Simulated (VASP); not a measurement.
A run of VASP 6.6.1:

INCAR

```
PREC = Accurate ; ENCUT = 500
EDIFF = 1E-6 ; ISMEAR = 0
SIGMA = 0.1 ; LREAL = F
LASPH = T ; NELM = 120
ALGO = Normal ; ISIF = 2
LWAVE = F ; LCHARG = F
GGA = PE ; NBANDS = 16
GGA_COMPAT = F
```

File KPOINTS:

```
regular mesh
0
Gamma
  6 6 4
```

POSCAR

```
AlH3
1.0
    4.6300193689      0.0000000000      0.0000000000
   -2.3150096844      4.0097143934      0.0000000000
    0.0000000000      0.0000000000      4.4758076217
Al H
2 6
Direct
    0.6666666667      0.3333333333      0.2500000000
    0.3333333333      0.6666666667      0.7500000000
    0.5000000000      0.0000000000      0.0000000000
    0.5000000000      0.5000000000      0.0000000000
    0.0000000000      0.5000000000      0.0000000000
    0.5000000000      0.0000000000      0.5000000000
    0.5000000000      0.5000000000      0.5000000000
    0.0000000000      0.5000000000      0.5000000000
```

Potentials or basis: VASP PAW PBE potentials, release 64 (Al, H).

Launch:

```console
$ cat potpaw_PBE.64/Al/POTCAR potpaw_PBE.64/H/POTCAR > POTCAR
$ mpirun -np 1 vasp_std > vasp.out
```

Hardware: 1 thread of Intel Xeon 8481C, with other jobs on the host.

Estimate the wall time of this run.

Wall time 25 s on 1 thread of Intel Xeon 8481C, on a shared host, peak memory 0.2 GiB. Counts: scf iterations 13, k points 21.
